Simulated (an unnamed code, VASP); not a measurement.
# One calculation of PPt, two programs

```
CELL_PARAMETERS angstrom
3.74303 0.00000 0.00000
-1.87151 3.24156 0.00000
0.00000 0.00000 6.35374
ATOMIC_POSITIONS crystal
Pt 0.33333 0.66667 0.37190
Pt 0.66667 0.33333 0.87190
P 0.33333 0.66667 0.00310
P 0.66667 0.33333 0.50310
```

Alike in both runs: task single point; functional PBE-based global hybrid with a share of 0.1 of exact exchange; k mesh 5 × 5 × 3; occupations fermi-dirac, width 0.05 eV; no spin polarisation.

```csv
,VASP,unnamed code
version,VASP 6.6.1,unnamed code
potentials or method,"VASP PAW PBE potentials, release 64 (Pt, P)",unnamed-code PAW
plane-wave cutoff (eV),520,420
valence electrons in the cell,30,46
```

```csv
,VASP,unnamed code,unnamed code less VASP
gap on the k mesh at the Fermi level (eV),none,none,-
pressure (GPa),-2.2,-2.0,+0.24
"traceless stress, the component that is largest in VASP (GPa)",0.40,0.46,+0.060
rms of the force components (eV/Å),0.010,0.012,+0.0024
```

VASP's potentials were made for PBE, not for PBE-based global hybrid. Atom by atom the forces differ by 0.002 eV/Å (rms over components). A gap of «none» marks a metal or a gap that the smearing closes. VASP's potentials hold 30 valence electrons a cell and the unnamed code's 46, so a difference there can come from the potentials and not from the codes.

The k mesh is coarse, so the values compare programs but aren't converged. Neither program's run includes spin-orbit coupling.

Time and hardware:

- unnamed code: 22 s of wall time on 2 threads of an Arm Neoverse V2, started by `dft run input.yaml --threads 2 --pin off --max-ram 5632MiB --backend cpu --events-out ev --progress --plain --runs-dir out`.

Each time is that of a single run on a host shared with other jobs, which can slow it. A time includes anything else that the run computed. The unnamed code was a development build. These times show the scale of the cost.
